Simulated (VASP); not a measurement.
Here is a VASP 6.6.1 calculation.

INCAR

```
SYSTEM = Co
  PREC = Accurate
  ENCUT = 600
  EDIFF = 1E-6
  ISMEAR = 0
  SIGMA = 0.1
  LREAL = .False.
  LASPH = .True.
  NELM = 200
  ALGO = Normal
  ISIF = 2
  LWAVE = .False.
  LCHARG = .True.
  LNONCOLLINEAR = .True.
  MAGMOM = 0 0 1.8 0 0 1.8
  LORBIT = 11
  LMAXMIX = 4
  GGA = PE
  LVHAR = .True.
  NBANDS = 30
  GGA_COMPAT = .False.
```

KPOINTS

```
regular mesh
0
Gamma
  4 4 2
  0 0 0
```

The input POSCAR:

```
Co
1.0
    2.4997450613      0.0000000000      0.0000000000
   -1.2498725307      2.1648427258      0.0000000000
    0.0000000000      0.0000000000      4.0572248323
Co
2
Direct
    0.3333333330      0.6666666670      0.2500000000
    0.6666666670      0.3333333330      0.7500000000
```

Potentials or basis: VASP PAW PBE potentials, release 64 (Co).

The run is started by

```console
$ cat potpaw_PBE.64/Co/POTCAR > POTCAR
$ mpirun -np 1 vasp_ncl > vasp.out
```

Task: Predict the band gap on the k mesh.

Result: Zero (bands 18 and 19 overlap by 2.17 eV).

Task: Estimate the net moment.

Result: 3.37 μB per cell.

Moments on the atoms (μB; x, y, z):
```
Co  0.00 0.00 1.70
Co  0.00 0.00 1.70
```

Caveat: the k points lie up to 0.77 Å⁻¹ apart, too coarse for converged energies and pressures of a metal.

Timing: the PBE single point behind this (2 atoms in its input) took 74 s of wall time on one MPI rank of Intel Xeon (Emerald Rapids). The host was shared with other jobs, which can slow a run.
